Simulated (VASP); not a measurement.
# Cs5O3: single point with PBE

Crystal: Cs5O3.

```
Cs O
1.0
     6.57461    0.00000    0.00000
     0.00000    6.57461    0.00000
     0.00000    0.00000    6.57461
Cs O
5 3
Direct
  0.50000 0.00000 0.00000
  0.00000 0.50000 0.00000
  0.00000 0.00000 0.50000
  0.50000 0.50000 0.50000
  0.00000 0.00000 0.00000
  0.00000 0.50000 0.50000
  0.50000 0.00000 0.50000
  0.50000 0.50000 0.00000
```

The cell was generated, and may not be a known phase.

```
Program             : VASP 6.6.1
Task                : single point
Functional          : PBE
Potentials or basis : VASP PAW PBE potentials, release 64 (Cs_sv, O)
Cutoff              : 520 eV
k mesh              : 6 × 6 × 6
Occupations         : gaussian, width 0.1 eV
Spin                : collinear spin, ferromagnetic start
Starting moments    : [0.0, 0.0, 0.0, 0.0, 0.0, 0.44, 0.44, 0.44] μB
```

The pressure is 0.1 GPa and the band gap on the k mesh is zero (filled and empty bands overlap). The net moment is 1.01 μB per cell, the site moments are Cs -0.01, +0.02 (each value once); O +0.31 μB and the valence electrons inside the program's atomic spheres are Cs 6.59, 6.56, 6.64 (each value once); O 4.78.

Levels at points of the mesh, in eV from the Fermi level:
Spin up:
```csv
k point,band 28,band 29,band 30,band 31,band 32,band 33,band 34,band 35,band 36,band 37
"(0.00, 0.00, 0.00)",-0.53,-0.53,-0.50,-0.50,-0.50,0.07,0.07,0.07,0.68,1.03
"(0.50, 0.00, 0.00)",-0.87,-0.60,-0.60,-0.54,-0.54,0.14,1.03,1.06,1.14,1.14
"(0.50, 0.50, 0.00)",-1.02,-0.89,-0.87,-0.63,-0.63,1.11,1.18,1.18,2.09,2.85
"(0.50, 0.50, 0.50)",-1.18,-1.18,-0.93,-0.93,-0.93,2.18,2.18,2.18,2.87,2.87
```
Spin down:
```csv
k point,band 29,band 30,band 31,band 32,band 33,band 34
"(0.00, 0.00, 0.00)",-0.22,0.00,0.00,0.00,0.16,0.16
"(0.50, 0.00, 0.00)",-0.27,-0.27,0.07,0.11,0.11,0.99
"(0.50, 0.50, 0.00)",-0.39,-0.39,-0.18,0.07,1.08,1.16
"(0.50, 0.50, 0.50)",-0.69,-0.69,-0.22,-0.22,2.11,2.11
```

Run time: 17 min on 1 thread of Oxide Virtual Turin-like Processor, with other jobs on the host, peak memory 0.62 GiB.

Caveat: spin-orbit coupling is left out, which moves the levels of the heavy elements.
